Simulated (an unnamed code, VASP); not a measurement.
# One calculation of BaTiO3, two programs

```
CELL_PARAMETERS angstrom
3.98410 0.00000 0.00000
0.00000 2.83705 2.84580
0.00000 -2.83705 2.84580
ATOMIC_POSITIONS crystal
Ba 0.00000 0.00000 0.00000
Ti 0.50000 0.50790 0.50790
O 0.00000 0.49210 0.49210
O 0.50000 0.50251 0.99371
O 0.50000 0.99371 0.50251
```

Alike in both runs: task electric field gradients; functional PBEsol; k mesh 8 × 8 × 8; occupations fermi-dirac, width 0.05 eV; no spin polarisation.

|  | VASP | unnamed code |
| --- | --- | --- |
| version | VASP 6.6.1 | unnamed code |
| potentials or method | VASP PAW PBE potentials, release 64 (Ba_sv, Ti_sv, O_h) | PAW with the unnamed code's default frozen-core files, scalar-relativistic |
| plane-wave cutoff (eV) | 1000 | 420 |
| valence electrons in the cell | 40 | 40 |

```csv
,VASP,unnamed code,unnamed code less VASP
rms of the force components (eV/Å),0.098,0.100,+0.0013
size of Vzz on the site where it differs most (V/Å²),22.3,23.2,+0.91
```

VASP's potentials were made for PBE, not for PBEsol. Atom by atom the forces differ by 0.004 eV/Å (rms over components).

Neither program's run includes spin-orbit coupling.

How long it took:

|  | VASP | unnamed code |
| --- | --- | --- |
| wall time | not given | 31 s |
| run on | 1 core | 2 threads |
| processor | Intel Xeon Platinum 8375C (Ice Lake) | Arm Neoverse V2 |
| launch command | `mpirun -np 1 vasp_std > vasp.out` | `dft run input.yaml --threads 2 --pin off --max-ram 8192MiB --backend cpu --events-out ev --progress --plain --runs-dir out` |

Each time is that of a single run on a shared host, so it is rough. A time includes anything else that the run computed. The unnamed code was a development build.
